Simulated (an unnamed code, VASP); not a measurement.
**CaSe: VASP beside the unnamed code**

The input POSCAR:

```
CaSe
1.0
   -0.1695055199      2.9464063484      2.9464063484
    2.9464063484     -0.1695055199      2.9464063484
    2.9464063484      2.9464063484     -0.1695055199
Ca Se
1 1
Direct
    0.0000000000      0.0000000000      0.0000000000
    0.5000000000      0.5000000000      0.5000000000
```

File INCAR.step1:

```
SYSTEM = CaSe
PREC = Accurate
ENCUT = 520
ISMEAR = 0
SIGMA = 0.01
LREAL = .FALSE.
LASPH = .TRUE.
NELM = 60
NBANDS = 15
GGA = PE
ALGO = Normal
EDIFF = 1E-4
LWAVE = .TRUE.
LCHARG = .FALSE.
```

File INCAR.step2:

```
SYSTEM = CaSe
PREC = Accurate
ENCUT = 520
EDIFF = 1E-6
ISMEAR = 0
SIGMA = 0.01
LREAL = .FALSE.
LASPH = .TRUE.
NELM = 60
ALGO = Normal
ISIF = 2
LWAVE = .FALSE.
LCHARG = .TRUE.
METAGGA = R2SCAN
LMIXTAU = .TRUE.
LELF = .TRUE.
LVHAR = .TRUE.
NBANDS = 15
ISTART = 1
```

Contents of KPOINTS:

```
Automatic mesh
0
G
  8 8 8
  0 0 0
```

Input for the unnamed code:

```yaml
crystal:
  lattice:
    - [-0.1695055199, 2.9464063484, 2.9464063484]
    - [2.9464063484, -0.1695055199, 2.9464063484]
    - [2.9464063484, 2.9464063484, -0.1695055199]
  atoms:
    - { symbol: Ca, position: [0.0, 0.0, 0.0] }
    - { symbol: Se, position: [0.5, 0.5, 0.5] }
kpoints:
  mp_grid: { grid: [8, 8, 8] }
  band_path:
    path:
      - [0.0, 0.0, 0.0]
      - [0.5, 0.0, 0.5]
      - [0.625, 0.25, 0.625]
      - [0.375, 0.375, 0.75]
      - [0.5, 0.5, 0.5]
      - [0.5, 0.25, 0.75]
      - [0.0, 0.5, 0.5]
    npoints: 1
hamiltonian:
  xc: r2scan
scf:
  occupations: { method: fixed }
  n_extra_bands: 4
output:
  forces: true
  stress: true
  eigenvalues: true
```

Change from the starting cell: epitaxial_111 strain +5.0%.

Alike in both runs: task single point; functional r2SCAN; k mesh 8 × 8 × 8; no spin polarisation.

```csv
,VASP,unnamed code
version,VASP 6.6.1,unnamed code
potentials or method,"VASP PAW PBE potentials, release 64 (Ca_sv, Se)","plane waves, PAW"
plane-wave cutoff (eV),520,500
occupations,"gaussian, width 0.01 eV",fixed
valence electrons in the cell,16,26
```

The unnamed code gave:

| Property | Result |
| --- | --- |
| gap on the k mesh at the Fermi level (eV) | 2.33 |
| pressure (GPa) | -2.9 |
| traceless stress, the component that is largest in VASP (GPa) | 1.44 |

Problem. Which values does VASP return?

Solution. gap on the k mesh at the Fermi level (eV): 2.33; pressure (GPa): -2.7; traceless stress, the component that is largest in VASP (GPa): 1.43.

VASP's potentials were made for PBE, not for r2SCAN. VASP's potentials hold 16 valence electrons a cell and the unnamed code's 26, so a difference there can come from the potentials and not from the codes.

Time and hardware:

- unnamed code: 8.9 s of wall time on 4 threads of an Intel Xeon at 2.5 GHz (Skylake/Cascade Lake), started by `dft run input.yaml --threads 4 --pin off --max-ram 4608MiB --backend cpu --events-out ev --progress --plain --runs-dir out`.

Each run was timed once on a host shared with other jobs, which can slow it. A run may also have computed things that aren't shown. The unnamed code was a development build. These times show the scale of the cost.
